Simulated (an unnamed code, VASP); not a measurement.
**Two plane-wave programs on Zn3Se2**

Contents of INCAR:

```
ALGO = Normal
EDIFF = 1E-6
EDIFFG = -0.04
ENCUT = 600
GGA = PE
IBRION = 2
ISIF = 3
ISMEAR = 0
LASPH = T
LCHARG = F
LREAL = F
LWAVE = F
NELM = 60
NSW = 90
PREC = Accurate
SIGMA = 0.1
```

KPOINTS

```
k-points
0
Gamma
  6 6 4
```

The input POSCAR:

```
Zn3Se2
1.0
    4.0927799119      0.0000000000      0.0000000000
   -2.0463899559      3.5444513758      0.0000000000
    0.0000000000      0.0000000000      6.3677007258
Zn Se
3 2
Direct
    0.0000000000      0.0000000000      0.0000000000
    0.3333333333      0.6666666667      0.6450000000
    0.6666666667      0.3333333333      0.3550000000
    0.3333333333      0.6666666667      0.2450000000
    0.6666666667      0.3333333333      0.7550000000
```

Input for the unnamed code:

```yaml
crystal:
  lattice:
    - [4.0927799119, 0.0, 0.0]
    - [-2.0463899559, 3.5444513758, 0.0]
    - [0.0, 0.0, 6.3677007258]
  atoms:
    - { symbol: Zn, position: [0.0, 0.0, 0.0] }
    - { symbol: Zn, position: [0.3333333333, 0.6666666667, 0.645] }
    - { symbol: Zn, position: [0.6666666667, 0.3333333333, 0.355] }
    - { symbol: Se, position: [0.3333333333, 0.6666666667, 0.245] }
    - { symbol: Se, position: [0.6666666667, 0.3333333333, 0.755] }
basis:
  ecutwfc: 420
kpoints:
  mp_grid: { grid: [6, 6, 4] }
hamiltonian:
  xc: pbe
scf:
  occupations: { method: gaussian, width: 0.1 }
  lower_state_search: "off"
output:
  forces: true
  stress: true
  eigenvalues: true
relax:
  adjacent_minimum: "off"
  f_tol: 0.04
  max_steps: 70
  cell: { stress_tol: 0.4 }
```

Alike in both runs: task relaxation of cell and atoms; functional PBE; k mesh 6 × 6 × 4; occupations gaussian, width 0.1 eV; no spin polarisation.

```csv
,VASP,unnamed code
version,VASP 6.6.1,unnamed code
potentials or method,"VASP PAW PBE potentials, release 64 (Zn, Se)","scalar-relativistic, plane waves, PAW"
plane-wave cutoff (eV),600,420
valence electrons in the cell,48,68
```

```csv
,VASP,unnamed code,unnamed code less VASP
"gap on the k mesh at the Fermi level, each at its own relaxed structure (eV)",1.02,1.05,+0.034
relaxed volume (Å³/atom),27.38,28.67,+1.295
relaxed length of the cell vector where the two differ most in proportion (Å),9.559,10.008,+0.4498
```

VASP's potentials hold 48 valence electrons a cell and the unnamed code's 68, so a difference there can come from the potentials and not from the codes.

Noted on VASP's run: the volume moved by over 15 %.

Cost of the runs:

- unnamed code: 132 s of wall time on 1 thread of an Intel Xeon Platinum 8375C (Ice Lake), started by `dft run input.yaml --threads 1 --pin off --max-ram 2560MiB --backend cpu --events-out ev --progress --plain --runs-dir out`.

Each time is that of a single run on a host shared with other jobs, which can slow it. The unnamed code's time covers its whole relaxation, of 18 steps. The unnamed code was a development build. These times show the scale of the cost.
